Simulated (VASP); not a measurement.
# Sc (Fm-3m) in VASP: relaxation of cell and atoms with PBEsol

Aim: the relaxation of cell and atoms of Sc with PBEsol.

Everything below comes from runs of VASP 6.6.1. Logs are shortened: lines on timing, memory, paths and dates and some standing lists are left out, and cuts for length are marked.

### Step 1. The cell of the first run

The structure is cubic, space group Fm-3m (No. 225). The conventional cell has a = 4.416 Å, b = 4.416 Å, c = 4.416 Å, α = 90.00°, β = 90.00°, γ = 90.00°. Within 4.1 Å of Sc (site symmetry m-3m) lie 12 Sc at 3.12 Å.

This isn't the form of Sc at room conditions, which is hcp.

### Step 2. Relaxation of cell and atoms, PBEsol, target pressure 5.9 GPa, at which the enthalpy is minimised

The input, INCAR:

```
SYSTEM = Sc
  PREC = Accurate
  ENCUT = 500
  EDIFF = 1E-7
  ISMEAR = -1
  SIGMA = 0.1
  LREAL = .False.
  LASPH = .True.
  NELM = 120
  ALGO = Normal
  ISIF = 3
  LWAVE = .False.
  LCHARG = .False.
  GGA = PS
  IBRION = 2
  NSW = 60
  EDIFFG = -0.005
  PSTRESS = 59.0
  GGA_COMPAT = .False.
  NELMIN = 4
```

The input, KPOINTS:

```
Automatic mesh
0
Gamma
  15 15 15
  0 0 0
```

The input, POSCAR:

```
Sc
1.0
    0.0000000000      2.2081696248      2.2081696248
    2.2081696248      0.0000000000      2.2081696248
    2.2081696248      2.2081696248      0.0000000000
Sc
1
Direct
    0.0000000000      0.0000000000      0.0000000000
```

Potentials or basis: VASP PAW PBE potentials, release 64 (Sc_sv).

Launch:

```bash
cat potpaw_PBE.64/Sc_sv/POTCAR > POTCAR
mpirun -np 1 vasp_std > vasp.out
```

OUTCAR:

```text
SYSTEM = Sc
   PREC = Accurate
   ENCUT = 500
   EDIFF = 1E-7
   ISMEAR = -1
   LREAL = .False.
   LASPH = .True.
   NELM = 120
   ISIF = 3
   GGA = PS
   IBRION = 2
   NSW = 60
   EDIFFG = -0.005
   PSTRESS = 59.0
   NELMIN = 4

 ion  position               nearest neighbor table
   1  0.000  0.000  0.000-

  LATTYP: Found a face centered cubic cell.
 ALAT       =     4.4163392496

  Lattice vectors:

 A1 = (   0.0000000000,   2.2081696248,   2.2081696248)
 A2 = (   2.2081696248,   0.0000000000,   2.2081696248)
 A3 = (   2.2081696248,   2.2081696248,   0.0000000000)

Analysis of symmetry for initial positions (statically):
=====================================================================
 Subroutine PRICEL returns:
 Original cell was already a primitive cell.

 Routine SETGRP: Setting up the symmetry group for a
 face centered cubic supercell.

 Subroutine GETGRP returns: Found 48 space group operations
 (whereof 48 operations were pure point group operations)
 out of a pool of 48 trial point group operations.

The static configuration has the point symmetry O_h .

Analysis of symmetry for dynamics (positions and initial velocities):
=====================================================================
 Subroutine PRICEL returns:
 Original cell was already a primitive cell.

 Routine SETGRP: Setting up the symmetry group for a
 face centered cubic supercell.

 Subroutine GETGRP returns: Found 48 space group operations
 (whereof 48 operations were pure point group operations)
 out of a pool of 48 trial point group operations.

The dynamic configuration has the point symmetry O_h .

 Subroutine INISYM returns: Found 48 space group operations
 (whereof 48 operations are pure point group operations),
 and found     1 'primitive' translations

----------------------------------------------------------------------------------------

                                     Primitive cell

  volume of cell :      21.5341

  direct lattice vectors                    reciprocal lattice vectors
     0.000000000  2.208169625  2.208169625    -0.226431880  0.226431880  0.226431880
     2.208169625  0.000000000  2.208169625     0.226431880 -0.226431880  0.226431880
     2.208169625  2.208169625  0.000000000     0.226431880  0.226431880 -0.226431880

  length of vectors
     3.122823431  3.122823431  3.122823431     0.392191521  0.392191521  0.392191521

  position of ions in fractional coordinates (direct lattice)
     0.000000000  0.000000000  0.000000000

  ion indices of the primitive-cell ions
   primitive index   ion index
                 1           1

----------------------------------------------------------------------------------------

 KPOINTS: Automatic mesh

Automatic generation of k-mesh.
 Grid dimensions read from file:
 generate k-points for:   15   15   15

 Generating k-lattice:

  Cartesian coordinates                     Fractional coordinates (reciprocal lattice)
    -0.015095459  0.015095459  0.015095459     0.066666667  0.000000000  0.000000000
     0.015095459 -0.015095459  0.015095459     0.000000000  0.066666667  0.000000000
     0.015095459  0.015095459 -0.015095459     0.000000000  0.000000000  0.066666667

  Length of vectors
     0.026146101  0.026146101  0.026146101

  Shift w.r.t. Gamma in fractional coordinates (k-lattice)
     0.000000000  0.000000000  0.000000000

 Subroutine IBZKPT returns following result:
 ===========================================

 Found    120 irreducible k-points:

 Following reciprocal coordinates:
            Coordinates               Weight
  0.000000  0.000000  0.000000      1.000000
  0.066667  0.000000  0.000000      8.000000
  0.133333  0.000000  0.000000      8.000000
  0.200000  0.000000  0.000000      8.000000
  0.266667  0.000000  0.000000      8.000000
  0.333333  0.000000  0.000000      8.000000
[... 16 lines left out ...]
  0.133333  0.133333  0.000000      6.000000
  0.200000  0.133333  0.000000     24.000000
 [... further k-points ...]
   k-points           NKPTS =    120   k-points in BZ     NKDIM =    120   number of bands    NBANDS=      9
   number of dos      NEDOS =    301   number of ions     NIONS =      1
   total plane-waves  NPLWV =  13824
   dimension x,y,z NGX =    24 NGY =   24 NGZ =   24
   dimension x,y,z NGXF=    48 NGYF=   48 NGZF=   48
   ions per type =               1
   NGX,Y,Z   is equivalent  to a cutoff of  12.78, 12.78, 12.78 a.u.
   NGXF,Y,Z  is equivalent  to a cutoff of  25.55, 25.55, 25.55 a.u.
 SYSTEM =  Sc
   PREC   = accura    normal or accurate (medium, high low for compatibility)
   ISTART =      0    job   : 0-new  1-cont  2-samecut
   ICHARG =      2    charge: 1-file 2-atom 10-const
   ISPIN  =      1    spin polarized calculation?
   LNONCOLLINEAR =      F non collinear calculations
   LSORBIT =      F    spin-orbit coupling
   LASPH  =      T    aspherical Exc in radial PAW
   ENCUT  =  500.0 eV  36.75 Ry    6.06 a.u.   5.69  5.69  5.69*2*pi/ulx,y,z
   NELM   =    120;   NELMIN=  4; NELMDL= -5     # of ELM steps
   EDIFF  = 0.1E-06   stopping-criterion for ELM
   LREAL  =      F    real-space projection
   EDIFFG = -.5E-02   stopping-criterion for IOM
   NSW    =     60    number of steps for IOM
   IBRION =      2    ionic relax: 0-MD 1-quasi-New 2-CG
   NFREE  =      1    steps in history (QN), initial steepest desc. (CG)
   ISIF   =      3    stress and relaxation
   ISYM   =      2    0-nonsym 1-usesym 2-fastsym
   POTIM  = 0.5000    time-step for ionic-motion
   TEBEG  =    0.0;   TEEND  =   0.0 temperature during run
   PSTRESS=   59.0 pullay stress
   NELECT =      11.0000    total number of electrons
   NUPDOWN=      -1.0000    fix difference up-down
   EMIN   =  10.00;   EMAX   =-10.00  energy-range for DOS
   EFERMI =   0.00;   METHOD = LEGACY
   ISMEAR =    -1;   SIGMA  =   0.10  broadening in eV -4-tet -1-fermi 0-gaus
   EFERMI_NEDOS =   21; number of points for ismear=-14 and -15
   IALGO  =     38    algorithm
   IMIX   =      4    mixing-type and parameters
     AMIX     =   0.40;   BMIX     =  1.00
     AMIX_MAG =   1.60;   BMIX_MAG =  1.00
  volume/ion in A,a.u.               =      21.53       145.32
  Fermi-wavevector in a.u.,A,eV,Ry     =   1.308669  2.473027 23.301551  1.712616
  Thomas-Fermi vector in A             =   2.439321
   LORBIT       =      0    0 simple, 1 ext, 2 COOP (PROOUT), +10 PAW based schemes
   GGA     = PS    functional components
   LHFCALC =     F    Hartree Fock is set to
   AEXX    =    0.0000 exact exchange contribution
   IVDW    =     0    specifies the selected vdW correction
   LEPSILON=     F    determine dielectric tensor
   LRPA    =     F    only Hartree local field effects (RPA)
 conjugate gradient relaxation of ions
 non-spin polarized calculation
  energy-cutoff  :      500.00
  volume of cell :       21.53
 maximum number of plane-waves:       560
   NGX = 11   NGY = 11   NGZ = 11

 number of electron      11.0000001 magnetization

 Free energy of the ion-electron system (eV)
  ---------------------------------------------------
  ext. energy  EPLUGINS =         0.00000000
  ---------------------------------------------------
  free energy    TOTEN  =        -6.55067128 eV

  energy without entropy =       -6.49799283  energy(sigma->0) =       -6.52433205

 E-fermi :   4.4648     XC(G=0): -10.5530

 val. band max:        4.4636299649   @ k =  -0.3333   0.4000   0.2000
 cond. band min:       4.4647621684   @ k =   0.4000   0.2000   0.0000
 fundamental gap:      0.0011322035
 Fermi energy:         4.4647594085

 k-point     1 :       0.0000    0.0000    0.0000
  band No.  band energies     occupation
      1     -44.4087      2.00000
      2     -22.8115      2.00000
      3     -22.8115      2.00000
      4     -22.8115      2.00000
      5      -0.9698      2.00000
      6       6.2187      0.00000
      7       6.2187      0.00000
      8       6.2187      0.00000
      9       7.8733      0.00000

 k-point     2 :       0.0667    0.0000    0.0000
  band No.  band energies     occupation
      1     -44.4040      2.00000
      2     -22.8400      2.00000
      3     -22.8150      2.00000
      4     -22.8150      2.00000
      5      -0.8414      2.00000
      6       6.1177      0.00000
      7       6.2688      0.00000
      8       6.2688      0.00000
      9       7.8357      0.00000

 k-point     3 :       0.1333    0.0000    0.0000
  band No.  band energies     occupation
      1     -44.3910      2.00000
      2     -22.9201      2.00000
      3     -22.8249      2.00000
      4     -22.8249      2.00000
      5      -0.4683      2.00000
      6       5.8516      0.00000
      7       6.3888      0.00000
      8       6.3888      0.00000
      9       7.7636      0.00000

 k-point     4 :       0.2000    0.0000    0.0000
  band No.  band energies     occupation
      1     -44.3717      2.00000
      2     -23.0363      2.00000
      3     -22.8395      2.00000
      4     -22.8395      2.00000
      5       0.1120      2.00000
      6       5.5070      0.00006
      7       6.4781      0.00000
      8       6.4781      0.00000
      9       7.7785      0.00000

 k-point     5 :       0.2667    0.0000    0.0000
  band No.  band energies     occupation
      1     -44.3494      2.00000
      2     -23.1672      2.00000
      3     -22.8560      2.00000
      4     -22.8560      2.00000
      5       0.8305      2.00000
      6       5.1815      0.00154
      7       6.4340      0.00000
      8       6.4340      0.00000
      9       7.9948      0.00000

 k-point     6 :       0.3333    0.0000    0.0000
  band No.  band energies     occupation
      1     -44.3281      2.00000
      2     -23.2903      2.00000
      3     -22.8719      2.00000
      4     -22.8719      2.00000
      5       1.5727      2.00000
      6       4.9644      0.01343
      7       6.2982      0.00000
      8       6.2982      0.00000
      9       8.3539      0.00000
[... 169 lines left out ...]
 k-point    21 :      -0.1333    0.0667    0.0000
  band No.  band energies     occupation
      1     -44.3815      2.00000
      2     -22.9666      2.00000
      3     -22.8510      2.00000
      4     -22.8243      2.00000
      5      -0.1885      2.00000
      6       5.6683      0.00001
      7       6.4355      0.00000
      8       6.4969      0.00000
      9       7.5288      0.00000

 k-point    22 :      -0.0667    0.0667    0.0000
  band No.  band energies     occupation
      1     -44.3966      2.00000
      2     -22.8798      2.00000
      3     -22.8311      2.00000
      4     -22.8161      2.00000
      5      -0.6315      2.00000
      6       5.9564      0.00000
      7       6.3473      0.00000
      8       6.3498      0.00000
      9       7.6848      0.00000

 k-point    23 :       0.1333    0.1333    0.0000
  band No.  band energies     occupation
      1     -44.3851      2.00000
      2     -22.9174      2.00000
      3     -22.8484      2.00000
      4     -22.8484      2.00000
      5      -0.3052      2.00000
      6       5.6635      0.00001
      7       6.5353      0.00000
      8       6.5353      0.00000
      9       7.3107      0.00000

 k-point    24 :       0.2000    0.1333    0.0000
  band No.  band energies     occupation
      1     -44.3708      2.00000
      2     -22.9928      2.00000
      3     -22.8671      2.00000
      4     -22.8621      2.00000
      5       0.1206      2.00000
      6       5.3899      0.00019
      7       6.6216      0.00000
      8       6.6929      0.00000
      9       7.1581      0.00000

 [... further k-points ...]

------------------------ aborting loop because EDIFF is reached ----------------------------------------

  FORCE on cell =-STRESS in cart. coord.  units (eV):
  Direction    XX          YY          ZZ          XY          YZ          ZX
  --------------------------------------------------------------------------------------
  -------------------------------------------------------------------------------------
  Total        0.7975687      0.7975687      0.7975687      0.0000000      0.0000000     -0.0000000
  in kB       59.3405252     59.3405252     59.3405252      0.0000000      0.0000000     -0.0000000
  external PRESSURE =       0.3405252 kB  Pullay stress =      59.0000000 kB

 VOLUME and BASIS-vectors are now :
 -----------------------------------------------------------------------------
  energy-cutoff  :      500.00
  volume of cell :       21.53
      direct lattice vectors                 reciprocal lattice vectors
     0.000000000  2.208169625  2.208169625    -0.226431880  0.226431880  0.226431880
     2.208169625  0.000000000  2.208169625     0.226431880 -0.226431880  0.226431880
     2.208169625  2.208169625  0.000000000     0.226431880  0.226431880 -0.226431880

 POSITION                                       TOTAL-FORCE (eV/Angst)
 -----------------------------------------------------------------------------------
      0.00000      0.00000      0.00000        -0.000000      0.000000      0.000000
 -----------------------------------------------------------------------------------
    total drift:                               -0.000000      0.000000      0.000000

  FREE ENERGIE OF THE ION-ELECTRON SYSTEM (eV)
  ---------------------------------------------------
  free  energy   TOTEN  =        -6.5506712758 eV

  energy  without entropy=       -6.4979928273  energy(sigma->0) =       -6.52433205

  enthalpy is  TOTEN    =        -5.7576794339 eV   P V=        0.7929918419

 reached required accuracy - stopping structural energy minimisation
```

Wall time 16 s (1 thread of Intel Xeon 8481C, shared host); peak memory 0.15 GiB.

Results:

```yaml
Free_energy: -6.5507 eV
Pressure_after_relaxing: 5.9 GPa
Band_gap_on_the_k_mesh: zero (an odd number of electrons rules out a gap without spin polarisation)
```

Final structure:
```xyz
1
Lattice="0.0000 2.2082 2.2082 2.2082 0.0000 2.2082 2.2082 2.2082 0.0000" Properties=species:S:1:pos:R:3 pbc="T T T"
Sc    0.0000    0.0000    0.0000
```

Levels at points of the mesh, in eV from the Fermi level:
```csv
k point,band 2,band 3,band 4,band 5,band 6,band 7,band 8,band 9
"(0.00, 0.00, 0.00)",-27.28,-27.28,-27.28,-5.43,1.75,1.75,1.75,3.41
```

Caveat: the cell is relaxed towards a set pressure, so the run minimises the enthalpy, not the energy; the PAW data sets were made with another functional, which shifts forces and pressure a little.
